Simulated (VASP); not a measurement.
# Be2ZnO3 (P-3m1) in VASP: relaxation of cell and atoms with PBE

Aim: the relaxation of cell and atoms of Be2ZnO3 with PBE.

Everything below comes from runs of VASP 6.6.1. Logs are shortened: lines on timing, memory, paths and dates and some standing lists are left out, and cuts for length are marked.

## 1. The cell of the first run

It takes space group P-3m1 (No. 164, trigonal). The conventional cell has a = 4.319 Å, b = 4.319 Å, c = 3.691 Å, α = 90.00°, β = 90.00°, γ = 120.00°. Within 2.3 Å of Be (site symmetry 3m) lie 3 O at 1.73 Å. Zn (site symmetry -3m) has 6 Be at 2.58 Å and 12 O at 2.84 Å within 3.4 Å. Within 2.3 Å of O (site symmetry 2/m) lie 2 Be at 1.73 Å and 4 O at 2.16 Å.

The cell was generated, and may not be a known phase.

## 2. Relaxation of cell and atoms, PBE, collinear spin, ferromagnetic start

The input, INCAR:

```
SYSTEM = Be2ZnO3
ALGO = Normal
EDIFF = 1E-7
EDIFFG = -0.04
ENCUT = 600
GGA = PE
GGA_COMPAT = .FALSE.
IBRION = 2
ISIF = 3
ISMEAR = 0
ISPIN = 2
LASPH = .TRUE.
LCHARG = .FALSE.
LORBIT = 11
LREAL = .FALSE.
LWAVE = .FALSE.
MAGMOM = 0 0 0 1 1 1
NELM = 200
NELMIN = 4
NSW = 90
PREC = Accurate
SIGMA = 0.1
```

The input, KPOINTS:

```
k-points
0
G
  6 6 6
  0 0 0
```

The input, POSCAR:

```
Be2ZnO3
1.0
    4.3186857800      0.0000000000      0.0000000000
   -2.1593428900      3.7400915900      0.0000000000
    0.0000000000      0.0000000000      3.6912318600
Be Zn O
2 1 3
Direct
    0.6666666700      0.3333333300      0.3249999900
    0.3333333300      0.6666666700      0.6750000100
    0.0000000000      0.0000000000      0.5000000000
    0.5000000000      0.0000000000      0.0000000000
    0.0000000000      0.5000000000      0.0000000000
    0.5000000000      0.5000000000      0.0000000000
```

Potentials or basis: VASP PAW PBE potentials, release 64 (Be, Zn, O).

The run is started by

```
cat potpaw_PBE.64/Be/POTCAR potpaw_PBE.64/Zn/POTCAR potpaw_PBE.64/O/POTCAR > POTCAR
mpirun -np 1 vasp_std > vasp.out
```

OUTCAR:

```text
SYSTEM = Be2ZnO3
   EDIFF = 1E-7
   EDIFFG = -0.04
   ENCUT = 600
   GGA = PE
   IBRION = 2
   ISIF = 3
   ISMEAR = 0
   ISPIN = 2
   LASPH = .TRUE.
   LORBIT = 11
   LREAL = .FALSE.
   NELM = 200
   NELMIN = 4
   NSW = 90
   PREC = Accurate

 ion  position               nearest neighbor table
   1  0.667  0.333  0.325-   4 1.73   5 1.73   6 1.73   3 2.58   3 2.58   3 2.58
   2  0.333  0.667  0.675-   4 1.73   5 1.73   6 1.73   3 2.58   3 2.58   3 2.58
   3  0.000  0.000  0.500-   1 2.58   2 2.58   2 2.58   1 2.58   1 2.58   2 2.58
   4  0.500  0.000  0.000-   1 1.73   2 1.73
   5  0.000  0.500  0.000-   1 1.73   2 1.73
   6  0.500  0.500  0.000-   1 1.73   2 1.73

  LATTYP: Found a hexagonal cell.
 ALAT       =     4.3186857800
 C/A-ratio  =     0.8547118378

  Lattice vectors:

 A1 = (   4.3186857800,   0.0000000000,   0.0000000000)
 A2 = (  -2.1593428900,   3.7400915900,   0.0000000000)
 A3 = (   0.0000000000,   0.0000000000,   3.6912318600)

Analysis of symmetry for initial positions (statically):
=====================================================================
 Subroutine PRICEL returns:
 Original cell was already a primitive cell.

 Routine SETGRP: Setting up the symmetry group for a
 hexagonal supercell.

 Subroutine GETGRP returns: Found 12 space group operations
 (whereof 12 operations were pure point group operations)
 out of a pool of 24 trial point group operations.

The static configuration has the point symmetry D_3d.

Analysis of symmetry for dynamics (positions and initial velocities):
=====================================================================
 Subroutine PRICEL returns:
 Original cell was already a primitive cell.

 Routine SETGRP: Setting up the symmetry group for a
 hexagonal supercell.

 Subroutine GETGRP returns: Found 12 space group operations
 (whereof 12 operations were pure point group operations)
 out of a pool of 24 trial point group operations.

The dynamic configuration has the point symmetry D_3d.

Analysis of structural, dynamic, and magnetic symmetry:
=====================================================================
 Subroutine PRICEL returns:
 Original cell was already a primitive cell.

 Routine SETGRP: Setting up the symmetry group for a
 hexagonal supercell.

 Subroutine GETGRP returns: Found 12 space group operations
 (whereof 12 operations were pure point group operations)
 out of a pool of 24 trial point group operations.

The overall configuration has the point symmetry D_3d.

 Subroutine INISYM returns: Found 12 space group operations
 (whereof 12 operations are pure point group operations),
 and found     1 'primitive' translations

----------------------------------------------------------------------------------------

                                     Primitive cell

  volume of cell :      59.6218

  direct lattice vectors                    reciprocal lattice vectors
     4.318685780  0.000000000  0.000000000     0.231551924  0.133686566  0.000000000
    -2.159342890  3.740091590  0.000000000     0.000000000  0.267373131  0.000000000
     0.000000000  0.000000000  3.691231860     0.000000000  0.000000000  0.270912269

  length of vectors
     4.318685780  4.318685774  3.691231860     0.267373131  0.267373131  0.270912269

  position of ions in fractional coordinates (direct lattice)
     0.666666670  0.333333330  0.324999990
     0.333333330  0.666666670  0.675000010
     0.000000000  0.000000000  0.500000000
     0.500000000  0.000000000  0.000000000
     0.000000000  0.500000000  0.000000000
     0.500000000  0.500000000  0.000000000

  ion indices of the primitive-cell ions
   primitive index   ion index
                 1           1
                 2           2
                 3           3
                 4           4
                 5           5
                 6           6

----------------------------------------------------------------------------------------

 KPOINTS: k-points

Automatic generation of k-mesh.
 Grid dimensions read from file:
 generate k-points for:    6    6    6

 Generating k-lattice:

  Cartesian coordinates                     Fractional coordinates (reciprocal lattice)
     0.038591987  0.022281094  0.000000000     0.166666667  0.000000000  0.000000000
     0.000000000  0.044562189  0.000000000     0.000000000  0.166666667  0.000000000
     0.000000000  0.000000000  0.045152045     0.000000000  0.000000000  0.166666667

  Length of vectors
     0.044562189  0.044562189  0.045152045

  Shift w.r.t. Gamma in fractional coordinates (k-lattice)
     0.000000000  0.000000000  0.000000000

 Subroutine IBZKPT returns following result:
 ===========================================

 Found     34 irreducible k-points:

 Following reciprocal coordinates:
            Coordinates               Weight
  0.000000  0.000000  0.000000      1.000000
  0.166667 -0.000000  0.000000      6.000000
  0.333333  0.000000  0.000000      6.000000
  0.500000  0.000000  0.000000      3.000000
  0.166667  0.166667  0.000000      6.000000
  0.333333  0.166667  0.000000     12.000000
[... 16 lines left out ...]
  0.500000  0.000000  0.333333      6.000000
  0.166667  0.166667  0.333333     12.000000
 [... further k-points ...]
   k-points           NKPTS =     34   k-points in BZ     NKDIM =     34   number of bands    NBANDS=     23
   number of dos      NEDOS =    301   number of ions     NIONS =      6
   total plane-waves  NPLWV =  38880
   dimension x,y,z NGX =    36 NGY =   36 NGZ =   30
   dimension x,y,z NGXF=    72 NGYF=   72 NGZF=   60
   ions per type =               2   1   3
   NGX,Y,Z   is equivalent  to a cutoff of  13.86, 13.86, 13.51 a.u.
   NGXF,Y,Z  is equivalent  to a cutoff of  27.72, 27.72, 27.02 a.u.
 SYSTEM =  Be2ZnO3
   PREC   = accura    normal or accurate (medium, high low for compatibility)
   ISTART =      0    job   : 0-new  1-cont  2-samecut
   ICHARG =      2    charge: 1-file 2-atom 10-const
   ISPIN  =      2    spin polarized calculation?
   LNONCOLLINEAR =      F non collinear calculations
   LSORBIT =      F    spin-orbit coupling
   LASPH  =      T    aspherical Exc in radial PAW
   ENCUT  =  600.0 eV  44.10 Ry    6.64 a.u.   8.63  8.63  7.37*2*pi/ulx,y,z
   NELM   =    200;   NELMIN=  4; NELMDL= -5     # of ELM steps
   EDIFF  = 0.1E-06   stopping-criterion for ELM
   LREAL  =      F    real-space projection
   EDIFFG = -.4E-01   stopping-criterion for IOM
   NSW    =     90    number of steps for IOM
   IBRION =      2    ionic relax: 0-MD 1-quasi-New 2-CG
   NFREE  =      1    steps in history (QN), initial steepest desc. (CG)
   ISIF   =      3    stress and relaxation
   ISYM   =      2    0-nonsym 1-usesym 2-fastsym
   POTIM  = 0.5000    time-step for ionic-motion
   TEBEG  =    0.0;   TEEND  =   0.0 temperature during run
   PSTRESS=    0.0 pullay stress
   NELECT =      34.0000    total number of electrons
   NUPDOWN=      -1.0000    fix difference up-down
   EMIN   =  10.00;   EMAX   =-10.00  energy-range for DOS
   EFERMI =   0.00;   METHOD = LEGACY
   ISMEAR =     0;   SIGMA  =   0.10  broadening in eV -4-tet -1-fermi 0-gaus
   EFERMI_NEDOS =   21; number of points for ismear=-14 and -15
   IALGO  =     38    algorithm
   IMIX   =      4    mixing-type and parameters
     AMIX     =   0.40;   BMIX     =  1.00
     AMIX_MAG =   1.60;   BMIX_MAG =  1.00
  volume/ion in A,a.u.               =       9.94        67.06
  Fermi-wavevector in a.u.,A,eV,Ry     =   1.357582  2.565458 25.075931  1.843029
  Thomas-Fermi vector in A             =   2.484488
   LORBIT       =     11    0 simple, 1 ext, 2 COOP (PROOUT), +10 PAW based schemes
   GGA     = PE    functional components
   LHFCALC =     F    Hartree Fock is set to
   AEXX    =    0.0000 exact exchange contribution
   IVDW    =     0    specifies the selected vdW correction
   LEPSILON=     F    determine dielectric tensor
   LRPA    =     F    only Hartree local field effects (RPA)
 conjugate gradient relaxation of ions
 spin polarized calculation
 Gauss-broadening in eV      SIGMA  =   0.10
  energy-cutoff  :      600.00
  volume of cell :       59.62
 maximum number of plane-waves:      2010
 NGX is ok and might be reduce to    36
   NGX = 17   NGY = 17   NGZ = 15

--------------------------------------- Ionic step        1  -------------------------------------------

 number of electron      34.0000001 magnetization       0.9624174

 Free energy of the ion-electron system (eV)
  ---------------------------------------------------
  ext. energy  EPLUGINS =         0.00000000
  ---------------------------------------------------
  free energy    TOTEN  =       -24.25234591 eV

  energy without entropy =      -24.23912491  energy(sigma->0) =      -24.24573541

------------------------ aborting loop because EDIFF is reached ----------------------------------------

  FORCE on cell =-STRESS in cart. coord.  units (eV):
  Direction    XX          YY          ZZ          XY          YZ          ZX
  --------------------------------------------------------------------------------------
  -------------------------------------------------------------------------------------
  Total        5.8724180      5.8724180     -9.0725190      0.0000000     -0.0000000      0.0000000
  in kB      157.8055863    157.8055858   -243.7997742      0.0000000     -0.0000000      0.0000000
  external PRESSURE =      23.9371326 kB  Pullay stress =       0.0000000 kB
[... 2628 lines left out ...]
     22       8.4639      0.00000
     23      11.5684      0.00000

 [... further k-points ...]

[... ionic steps 4 to 14 ...]

--------------------------------------- Ionic step       15  -------------------------------------------

 number of electron      33.9999996 magnetization       0.0004808

------------------------ aborting loop because EDIFF is reached ----------------------------------------
[... 75 lines left out ...]
--------------------------------------- Ionic step       17  -------------------------------------------

 number of electron      33.9999998 magnetization       0.0005436

 Free energy of the ion-electron system (eV)
  ---------------------------------------------------
  ext. energy  EPLUGINS =         0.00000000
  ---------------------------------------------------
  free energy    TOTEN  =       -32.09269231 eV

  energy without entropy =      -32.07851061  energy(sigma->0) =      -32.08560146

 E-fermi :   0.8022     XC(G=0):  -9.7257

 val. band max:        0.8012365897   @ k =   0.0000   0.0000   0.3333
 cond. band min:       0.8257030224   @ k =   0.3333   0.0000   0.0000
 fundamental gap:      0.0244664327
 Fermi energy:         0.8022126483
[... 1287 lines left out ...]
  FREE ENERGIE OF THE ION-ELECTRON SYSTEM (eV)
  ---------------------------------------------------
  free  energy   TOTEN  =       -32.0926923124 eV

  energy  without entropy=      -32.0785106092  energy(sigma->0) =      -32.08560146

 reached required accuracy - stopping structural energy minimisation

 total charge

# of ion       s       p       d       tot
------------------------------------------
    1        0.534   1.058   0.000   1.593
    2        0.534   1.058   0.000   1.593
    3        0.409   0.111   9.790  10.310
    4        1.574   3.530   0.000   5.104
    5        1.574   3.530   0.000   5.104
    6        1.574   3.530   0.000   5.104
--------------------------------------------------
tot          6.198  12.818   9.790  28.806

 magnetization (x)

# of ion       s       p       d       tot
------------------------------------------
    1       -0.000  -0.000   0.000  -0.000
    2       -0.000  -0.000   0.000  -0.000
    3       -0.000  -0.000   0.000  -0.000
    4        0.000   0.000   0.000   0.000
    5        0.000   0.000   0.000   0.000
    6        0.000   0.000   0.000   0.000
--------------------------------------------------
tot         -0.000   0.000   0.000   0.000
```

It took 19 min on 1 thread of Intel Xeon 8259CL, shared host; peak memory 0.29 GiB.

What came out:

```yaml
Free_energy: -32.0927 eV
Relaxed_volume: 11.46 Å³/atom
Relaxed_cell: a = 5.148 Å, b = 5.148 Å, c = 2.995 Å, α = 90.00°, β = 90.00°, γ = 120.00°
Space_group_after_relaxing_to_0.1_Å: P6/mmm (No. 191)
Energy_gained_by_relaxing: 1306.7 meV/atom
Ionic_steps: 17
Pressure_after_relaxing: 0.1 GPa
Band_gap_on_the_k_mesh: zero (filled and empty bands overlap)
Net_moment: 0.00 μB per cell
Valence_electrons_inside_the_program's_atomic_spheres: Be 1.59; Zn 10.31; O 5.10
```

Forces on the atoms (eV/Å):
```
Be   0.000  0.000  0.003
Be   0.000  0.000 -0.003
Zn   0.000  0.000  0.000
O    0.000  0.000  0.000
O    0.000  0.000  0.000
O    0.000  0.000  0.000
```

Step by step:
| step | energy change (eV) | largest force (eV/Å) | pressure (GPa) | volume (Å³) |
| --- | --- | --- | --- | --- |
| 1 | 0.0000 | 3.5028 | 2.39 | 59.62 |
| 2 | -2.6399 | 3.0538 | 4.46 | 60.62 |
| 3 | -5.9336 | 2.1176 | 3.20 | 60.98 |
| 4 | -6.8608 | 0.1602 | 2.47 | 58.15 |
| 5 | -7.3632 | 0.5356 | 1.22 | 59.48 |
| 6 | -7.3964 | 0.6612 | 1.07 | 59.78 |
| 7 | -7.3898 | 0.6122 | 1.12 | 59.67 |
| 8 | -7.5297 | 0.5109 | 2.65 | 60.76 |
| 9 | -7.7038 | 0.2477 | 6.27 | 63.13 |
| 10 | -7.4564 | 0.3270 | 9.48 | 67.51 |
| 11 | -7.7312 | 0.1147 | 7.65 | 64.01 |
| 12 | -7.7896 | 0.0885 | 5.15 | 65.65 |
| 13 | -7.8370 | 0.0661 | 0.08 | 69.35 |
| 14 | -7.8376 | 0.0442 | 0.57 | 68.96 |
| 15 | -7.8376 | 0.0498 | 0.46 | 69.06 |
| 16 | -7.8387 | 0.0378 | 0.37 | 68.98 |
| 17 | -7.8403 | 0.0028 | 0.11 | 68.74 |

Final structure:
```
CELL_PARAMETERS angstrom
5.14778 0.00000 0.00000
-2.57389 4.45811 0.00000
0.00000 0.00000 2.99520
ATOMIC_POSITIONS crystal
Be 0.66667 0.33333 0.99968
Be 0.33333 0.66667 0.00032
Zn 0.00000 0.00000 0.50000
O 0.50000 0.00000 0.00000
O 0.00000 0.50000 0.00000
O 0.50000 0.50000 0.00000
```

Caveat: the volume moved by over 15 % at a fixed basis, so the end points are rough; semilocal functionals underestimate gaps, and a narrow one can read as zero.

The gap in the log of VASP goes by the Fermi energy; the results here count the filled bands.